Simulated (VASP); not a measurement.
Runs of VASP 6.6.1 on CsPbI2Br. The structure is that of space group P4/mmm (No. 123), or close to it. The cells are those of the table. 

```csv
level,cell,smearing,gap on the mesh (eV),pressure (GPa)
PBE,"a = 6.391, b = 6.391, c = 5.924 Å, 5 atoms",fermi-dirac 0.02 eV,1.44,0.4
PBE,"a = 6.365, b = 6.365, c = 5.924 Å, 5 atoms",fermi-dirac 0.02 eV,1.42,(a)
PBE,"a = 6.719, b = 6.719, c = 6.254 Å, 5 atoms",fermi-dirac 0.02 eV,1.82,-1.5
r2SCAN,"a = 6.365, b = 6.365, c = 5.924 Å, 5 atoms",gaussian 0.01 eV,1.75,(c)
r2SCAN,"a = 6.391, b = 6.391, c = 5.924 Å, 5 atoms",gaussian 0.01 eV,(b),-0.1
```

Alike in all rows: task single point; potentials or basis VASP PAW PBE potentials, release 64 (Cs_sv, Pb_d, I, Br); no spin polarisation; k mesh 4 × 4 × 4; cutoff (eV) 520.

Q: Fill in the values left out.

A: (a) 0.5; (b) 1.77; (c) 0.0.

Caveats: spin-orbit coupling is left out, which moves the levels of the heavy elements; the PAW data sets were made with another functional, which shifts forces and pressure a little (at least some runs).

A k mesh can miss the band edges, and the runs leave out spin-orbit coupling on Br, Cs, I, Pb.

Wall time of the runs with 5 atoms in the input: PBE single point (3 runs), 1.7 to 2.1 min each; r2SCAN single point (2 runs), 6.5 to 6.6 min each. They ran on one MPI rank of Intel Xeon Platinum 8259CL (Skylake/Cascade Lake). The times give a sense of scale, and aren't a controlled comparison. The hosts were shared with other jobs, which can slow a run.
